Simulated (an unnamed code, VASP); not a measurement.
**HfGa2Te3: VASP beside the unnamed code**

```
Hf Ga Te
1.0
     3.96897    2.29149    3.46190
    -3.96897    2.29149    3.46190
     0.00000   -4.58297    3.46190
Hf Ga Te
1 2 3
Direct
  0.00000 0.00000 0.00000
  0.64582 0.64582 0.64582
  0.35418 0.35418 0.35418
  0.00000 0.50000 0.00000
  0.50000 0.00000 0.00000
  0.00000 0.00000 0.50000
```

Change from the starting cell: species swapped into the Tb2Al3Fe type (R-3m, No. 166).

Alike in both runs: functional PBE; k mesh 6 × 6 × 6; occupations gaussian, width 0.1 eV; no spin polarisation.

The unnamed code relaxed the structure, and its values are those at the end. VASP's run is a single point on that final structure, the one shown.

|  | VASP | unnamed code |
| --- | --- | --- |
| version | VASP 6.6.1 | unnamed code |
| potentials or method | VASP PAW PBE potentials, release 64 (Hf_pv, Ga_d, Te) | scalar-relativistic, plane waves, PAW |
| plane-wave cutoff (eV) | 520 | 420 |
| valence electrons in the cell | 54 | 100 |

|  | VASP | unnamed code | unnamed code less VASP |
| --- | --- | --- | --- |
| gap on the k mesh at the Fermi level (eV) | none | none | - |
| pressure (GPa) | -0.1 | 0.0 | +0.10 |

A gap of «none» marks a metal or a gap that the smearing closes. VASP's potentials hold 54 valence electrons a cell and the unnamed code's 100, so a difference there can come from the potentials and not from the codes.

Neither program's run includes spin-orbit coupling.

How long it took:

|  | VASP | unnamed code |
| --- | --- | --- |
| wall time | not given | 15 min |
| run on | 1 core | 1 thread |
| processor | Intel Xeon Platinum 8259CL (Skylake/Cascade Lake) | Intel Xeon at 2.5 GHz (Skylake/Cascade Lake) |
| launch command | `mpirun -np 1 vasp_std > vasp.out` | `dft run input.yaml --threads 1 --pin off --max-ram 2560MiB --backend cpu --events-out ev --progress --plain --runs-dir out` |

Each run was timed once on a shared host, so it is rough. The unnamed code's time covers its whole relaxation, of 17 steps. The unnamed code was a development build.
